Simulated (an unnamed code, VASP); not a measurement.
Two plane-wave programs on LuSiN2

```
Lu Si N
1.0
     2.93028    0.00000    0.00000
    -1.46514    2.53770    0.00000
     0.00000    0.00000    5.53704
Lu Si N
1 1 2
Direct
  0.00000 0.00000 0.50000
  0.00000 0.00000 0.00000
  0.66667 0.33333 0.18381
  0.33333 0.66667 0.81619
```

Change from the starting cell: species swapped into the CoNiAs2 type (P-3m1, No. 164).

Alike in both runs: functional PBE; k mesh 6 × 6 × 4; occupations gaussian, width 0.1 eV; no spin polarisation.

The unnamed code relaxed the structure, and its values are those at the end. VASP's run is a single point on that final structure, the one shown.

```csv
,VASP,unnamed code
version,VASP 6.6.1,unnamed code
potentials or method,"VASP PAW PBE potentials, release 64 (Lu, Si, N)","scalar-relativistic, plane waves, PAW"
plane-wave cutoff (eV),520,420
valence electrons in the cell,39,39
```

The unnamed code gave:

```
gap on the k mesh at the Fermi level (eV) : none
pressure (GPa)                            : 0.1
rms of the force components (eV/Å)        : 0.001
```

Task: What did VASP give for the same quantities?

Result: gap on the k mesh at the Fermi level (eV): none; pressure (GPa): 0.8; rms of the force components (eV/Å): 0.018.

A gap of «none» marks a metal or a gap that the smearing closes.

The k mesh is coarse, so the values compare programs but aren't converged. Spin-orbit coupling is off throughout.

Cost of the runs:

- unnamed code: 14 s of wall time on 1 thread of an Intel Xeon 6975P-C (Granite Rapids), started by `dft run input.yaml --threads 1 --pin off --max-ram 2560MiB --backend cpu --events-out ev --progress --plain --runs-dir out`.

Each run was timed once on a host shared with other jobs, which can slow it. The unnamed code's time covers its whole relaxation, of 11 steps. The unnamed code was a development build.
